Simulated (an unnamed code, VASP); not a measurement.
## PtSO in VASP and in the unnamed code

Contents of INCAR:

```
SYSTEM = PtSO
PREC = Accurate
ENCUT = 520
EDIFF = 1E-6
ISMEAR = 0
SIGMA = 0.01
LREAL = .False.
LASPH = .True.
NELM = 60
ALGO = Normal
ISIF = 2
LWAVE = .False.
LCHARG = .False.
LDIPOL = .True.
IDIPOL = 3
DIPOL = 0.5 0.5 0.309
NBANDS = 18
```

The input KPOINTS:

```
regular mesh
0
Gamma
  12 12 1
  0 0 0
```

Contents of POSCAR:

```
PtSO
1.0
    3.3429149168      0.0000000000      0.0000000000
   -1.6714574584      2.8950492407      0.0000000000
    0.0000000000      0.0000000000     29.1078253048
Pt O S
1 1 1
Direct
    0.0000000000      0.0000000000      0.3119033094
    0.3333333333      0.6666666667      0.3450409456
    0.6666666667      0.3333333333      0.2706413587
```

Input for the unnamed code:

```yaml
crystal:
  lattice:
    - [3.3429149168, 0.0, 0.0]
    - [-1.6714574584, 2.8950492407, 0.0]
    - [0.0, 0.0, 29.1078253048]
  atoms:
    - { symbol: Pt, position: [0.0, 0.0, 0.3119033094] }
    - { symbol: O, position: [0.3333333333, 0.6666666667, 0.3450409456] }
    - { symbol: S, position: [0.6666666667, 0.3333333333, 0.2706413587] }
  periodic: [true, true, false]
kpoints:
  mp_grid: { grid: [12, 12, 1] }
  band_path:
    path:
      - [0.0, 0.0, 0.0]
      - [0.5, 0.0, 0.0]
      - [0.3333333333, 0.3333333333, 0.0]
      - [0.1, 0.1, 0.0]
    npoints: 1
hamiltonian:
  xc: lda
scf:
  occupations: { method: fixed }
  n_extra_bands: 4
output:
  forces: true
  stress: true
  eigenvalues: true
```

Alike in both runs: task single point; functional LDA; k mesh 12 × 12 × 1; no spin polarisation.

|  | VASP | unnamed code |
| --- | --- | --- |
| version | VASP 6.6.1 | unnamed code |
| potentials or method | VASP PAW LDA potentials, release 64 (Pt, O, S) | plane waves, PAW |
| plane-wave cutoff (eV) | 520 | 420 |
| occupations | gaussian, width 0.01 eV | fixed |
| valence electrons in the cell | 22 | 30 |

|  | VASP | unnamed code | unnamed code less VASP |
| --- | --- | --- | --- |
| gap on the k mesh at the Fermi level (eV) | 1.21 | 1.23 | +0.020 |
| rms of the force components (eV/Å) | 0.238 | 0.249 | +0.0107 |

LDA's correlation is that of Perdew and Zunger in VASP and of Perdew and Wang (1992) in the unnamed code. Atom by atom the forces differ by 0.015 eV/Å (rms over components). VASP's potentials hold 22 valence electrons a cell and the unnamed code's 30, so a difference there can come from the potentials and not from the codes.

Neither program's run includes spin-orbit coupling.
